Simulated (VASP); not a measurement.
A run of VASP 6.6.1 is set up as follows.

POSCAR

```
Ir
1.0
    2.6831898863      0.0000000000      0.0000000000
   -1.3415949432      2.3237106048      0.0000000000
    0.0000000000      0.0000000000      8.7704638102
Ir
4
Direct
    0.0000000000      0.0000000000      1.0000000000
    0.0000000000      0.0000000000      0.5000000000
    0.3333333333      0.6666666667      0.2500000000
    0.6666666667      0.3333333333      0.7500000000
```

INCAR.step1

```
SYSTEM = Ir
  PREC = Accurate
  ENCUT = 620
  ISMEAR = -1
  SIGMA = 0.1
  LREAL = .FALSE.
  LASPH = .TRUE.
  NELM = 120
  NBANDS = 42
  GGA = PE
  ALGO = Normal
  EDIFF = 1E-5
  LWAVE = .TRUE.
  LCHARG = .FALSE.
  GGA_COMPAT = .FALSE.
```

Contents of INCAR.step2:

```
SYSTEM = Ir
  PREC = Accurate
  ENCUT = 620
  EDIFF = 1E-6
  ISMEAR = -1
  SIGMA = 0.1
  LREAL = .FALSE.
  LASPH = .TRUE.
  NELM = 120
  ALGO = Normal
  ISIF = 2
  LWAVE = .FALSE.
  LCHARG = .TRUE.
  METAGGA = R2SCAN
  LMIXTAU = .TRUE.
  LELF = .TRUE.
  LVHAR = .TRUE.
  NBANDS = 42
  ISTART = 1
  GGA_COMPAT = .FALSE.
```

File KPOINTS:

```
regular mesh
0
G
  15 15 4
  0 0 0
```

Potentials or basis: VASP PAW PBE potentials, release 64 (Ir_sv_GW).

Launch:

```bash
$ cat potpaw_PBE.64/Ir_sv_GW/POTCAR > POTCAR
$ cp INCAR.step1 INCAR
$ mpirun -np 1 vasp_std > vasp.out
$ cp INCAR.step2 INCAR
$ mpirun -np 1 vasp_std > vasp.out
```

Q: Predict the pressure.

A: 15.9 GPa.

Q: Predict the band gap on the k mesh.

A: Zero (bands 34 and 35 overlap by 2.82 eV).

Stress tensor (GPa, compression positive):
```
15.90  0.00  0.00
 0.00 15.90  0.00
 0.00  0.00 15.80
```

Caveat: the cell stands under pressure; the PAW data sets were made with another functional, which shifts forces and pressure a little; spin-orbit coupling is left out, which moves the levels of the heavy elements.

Timing: the r2SCAN single point behind this (4 atoms in its input) needed 11 min of wall time on one MPI rank of Intel Xeon Platinum 8259CL (Skylake/Cascade Lake). The host was shared with other jobs.
